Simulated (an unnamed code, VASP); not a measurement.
# One calculation of SnAs2, two programs

```
Sn As
1.0
    -1.77455    1.77455    5.42051
     1.77455   -1.77455    5.42051
     1.77455    1.77455   -5.42051
Sn As
1 2
Direct
  0.00000 0.00000 0.00000
  0.30072 0.30072 0.00000
  0.69928 0.69928 0.00000
```

Alike in both runs: functional PBE; k mesh 6 × 6 × 6; occupations gaussian, width 0.1 eV; no spin polarisation.

The unnamed code relaxed the structure, and its values are those at the end. VASP's run is a single point on that final structure, the one shown.

```csv
,VASP,unnamed code
version,VASP 6.6.1,unnamed code
potentials or method,"VASP PAW PBE potentials, release 64 (Sn_d, As)","scalar-relativistic, plane waves, PAW"
plane-wave cutoff (eV),520,420
valence electrons in the cell,24,44
```

The unnamed code gave:

| Property | Result |
| --- | --- |
| gap on the k mesh at the Fermi level (eV) | none |
| pressure (GPa) | -0.1 |
| rms of the force components (eV/Å) | 0.003 |

Question: Which values does VASP return?

Answer: gap on the k mesh at the Fermi level (eV): none; pressure (GPa): 0.0; rms of the force components (eV/Å): 0.009.

A gap of «none» marks a metal or a gap that the smearing closes. VASP's potentials hold 24 valence electrons a cell and the unnamed code's 44, so a difference there can come from the potentials and not from the codes.

The k mesh is coarse, so the values compare programs but aren't converged.

Run times:

|  | unnamed code | VASP |
| --- | --- | --- |
| wall time | 26 s | not given |
| run on | 1 thread | 1 core |
| processor | Arm Neoverse V1 | virtual AMD Turin |
| launch command | `dft run input.yaml --threads 1 --pin off --max-ram 2560MiB --backend cpu --events-out ev --progress --plain --runs-dir out` | `mpirun -np 1 vasp_std > vasp.out` |

Each time is that of a single run on a host shared with other jobs, which can slow it. The unnamed code's time covers its whole relaxation, of 7 steps. The unnamed code was a development build. These times show the scale of the cost.
